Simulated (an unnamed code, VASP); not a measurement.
**Two plane-wave programs on I**

```
CELL_PARAMETERS angstrom
5.53052 0.00000 0.00000
-2.76526 4.78957 0.00000
0.00000 0.00000 8.60422
ATOMIC_POSITIONS crystal
I 0.00000 0.00000 0.25000
I 0.00000 0.00000 0.75000
I 0.33333 0.66667 0.75000
I 0.66667 0.33333 0.25000
```

Alike in both runs: functional r2SCAN; k mesh 6 × 6 × 2; occupations gaussian, width 0.1 eV; no spin polarisation.

The unnamed code relaxed the structure, and its values are those at the end. VASP's run is a single point on that final structure, the one shown.

|  | VASP | unnamed code |
| --- | --- | --- |
| version | VASP 6.6.1 | unnamed code |
| potentials or method | VASP PAW PBE potentials, release 64 (I) | scalar-relativistic, plane waves, PAW |
| plane-wave cutoff (eV) | 520 | 500 |
| valence electrons in the cell | 28 | 68 |

VASP gave:

* gap on the k mesh at the Fermi level (eV): none
* pressure (GPa): 0.0

**Question.** Estimate the unnamed code's values.

**Answer.** gap on the k mesh at the Fermi level (eV): none; pressure (GPa): 0.1.

VASP's potentials were made for PBE, not for r2SCAN. A gap of «none» marks a metal or a gap that the smearing closes. VASP's potentials hold 28 valence electrons a cell and the unnamed code's 68, so a difference there can come from the potentials and not from the codes.

The k mesh is coarse, so the values compare programs but aren't converged. Spin-orbit coupling is off throughout.
